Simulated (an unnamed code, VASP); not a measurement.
## Two plane-wave programs on ZnSiP2

INCAR

```
PREC = Accurate
ENCUT = 500
EDIFF = 1E-6
ISMEAR = -1
SIGMA = 0.05
LREAL = F
LASPH = T
NELM = 120
ALGO = Normal
ISIF = 2
LWAVE = F
LCHARG = F
GGA = CA
NBANDS = 36
GGA_COMPAT = F
```

The input KPOINTS:

```
Automatic mesh
0
Gamma
  7 7 7
```

The input POSCAR:

```
ZnSiP2
1.0
   -2.6503919847      2.6503919847      5.1593458773
    2.6503919847     -2.6503919847      5.1593458773
    2.6503919847      2.6503919847     -5.1593458773
Zn P Si
2 4 2
Direct
    0.7500000000      0.2500000000      0.5000000000
    0.0000000000      0.0000000000      0.0000000000
    0.1423012000      0.6250000000      0.0173012000
    0.6076988000      0.1250000000      0.9826988000
    0.8750000000      0.8576988000      0.4826988000
    0.3750000000      0.3923012000      0.5173012000
    0.2500000000      0.7500000000      0.5000000000
    0.5000000000      0.5000000000      0.0000000000
```

input.yaml

```yaml
crystal:
  lattice:
    - [-2.6503919847, 2.6503919847, 5.1593458773]
    - [2.6503919847, -2.6503919847, 5.1593458773]
    - [2.6503919847, 2.6503919847, -5.1593458773]
  atoms:
    - { symbol: Zn, position: [0.75, 0.25, 0.5] }
    - { symbol: Zn, position: [0.0, 0.0, 0.0] }
    - { symbol: P, position: [0.1423012, 0.625, 0.0173012] }
    - { symbol: P, position: [0.6076988, 0.125, 0.9826988] }
    - { symbol: P, position: [0.875, 0.8576988, 0.4826988] }
    - { symbol: P, position: [0.375, 0.3923012, 0.5173012] }
    - { symbol: Si, position: [0.25, 0.75, 0.5] }
    - { symbol: Si, position: [0.5, 0.5, 0.0] }
hamiltonian:
  xc: lda
  pseudopotentials: { kind: paw }
kpoints:
  mp_grid: { grid: [7, 7, 7] }
scf:
  occupations: { method: fermi_dirac, width: 0.05 }
output:
  forces: true
  stress: true
  eigenvalues: true
```

Alike in both runs: task single point; functional LDA; k mesh 7 × 7 × 7; occupations fermi-dirac, width 0.05 eV; no spin polarisation.

|  | VASP | unnamed code |
| --- | --- | --- |
| version | VASP 6.6.1 | unnamed code |
| potentials or method | VASP PAW LDA potentials, release 64 (Zn, P, Si) | unnamed-code PAW |
| plane-wave cutoff (eV) | 500 | 420 |
| valence electrons in the cell | 52 | 52 |

```tsv
	VASP	unnamed code	unnamed code less VASP
gap on the k mesh at the Fermi level (eV)	1.11	1.11	0.000
least direct gap on the mesh (eV)	1.11	1.11	0.000
pressure (GPa)	1.2	1.0	-0.13
traceless stress, the component that is largest in VASP (GPa)	0.11	0.12	+0.009
rms of the force components (eV/Å)	0.118	0.131	+0.0129
```

LDA's correlation is that of Perdew and Zunger in VASP and of Perdew and Wang (1992) in the unnamed code. Atom by atom the forces differ by 0.013 eV/Å (rms over components).

Noted on the unnamed code's run: odd divisions of the mesh miss points on the zone boundary, where band edges often lie, so the gap on the mesh can be too wide.

Cost of the runs:

- unnamed code: 6.2 s of wall time on 4 threads of an Intel Xeon Platinum 8375C (Ice Lake), started by `dft run input.yaml --threads 4 --pin off --max-ram 11264MiB --backend cpu --events-out ev --progress --plain --runs-dir out`.

Each time is that of a single run on a host shared with other jobs, which can slow it. A run may also have computed things that aren't shown. The unnamed code was a development build.
